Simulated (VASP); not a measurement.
Here is a VASP 6.6.1 calculation.

File INCAR:

```
PREC = Accurate
ENCUT = 400
EDIFF = 1E-6
ISMEAR = 0
SIGMA = 0.04
LREAL = False
LASPH = True
NELM = 120
ALGO = Normal
ISIF = 2
LWAVE = False
LCHARG = True
LDIPOL = True
IDIPOL = 3
DIPOL = 0.5 0.5 0.414
GGA = PS
IVDW = 13
LELF = True
LVHAR = True
LVACPOTAV = True
NBANDS = 20
GGA_COMPAT = False
NELMDL = -8
```

Contents of KPOINTS:

```
regular mesh
0
Gamma
  12 12 1
```

POSCAR

```
TeWSe
1.0
    3.3565409011      0.0000000000      0.0000000000
   -1.6782704506      2.9068496892      0.0000000000
    0.0000000000      0.0000000000     21.6800000000
Se W Te
1 1 1
Direct
    0.6666666667      0.3333333333      0.3348988904
    0.3333333333      0.6666666667      0.4098670524
    0.6666666667      0.3333333333      0.4963902531
```

Potentials or basis: VASP PAW PBE potentials, release 64 (Se, W_sv, Te).

The run is started by

```sh
$ cat potpaw_PBE.64/Se/POTCAR potpaw_PBE.64/W_sv/POTCAR potpaw_PBE.64/Te/POTCAR > POTCAR
$ mpirun -np 1 vasp_std > vasp.out
```

(1) Estimate the dispersion energy per atom.

(2) Estimate the largest force.

(3) What does it give for the band gap on the k mesh?

Results:

(1) -0.214 eV.

(2) 0.054 eV/Å.

(3) 1.51 eV, indirect (least direct gap 1.59 eV).

Caveat: the PAW data sets were made with another functional, which shifts forces and pressure a little; spin-orbit coupling is left out, which moves the levels of the heavy elements.

Cost: the PBEsol+D4 single point behind this (3 atoms in its input) took 55 s on one MPI rank of Intel Xeon 6975P-C (Granite Rapids). The host was shared with other jobs.
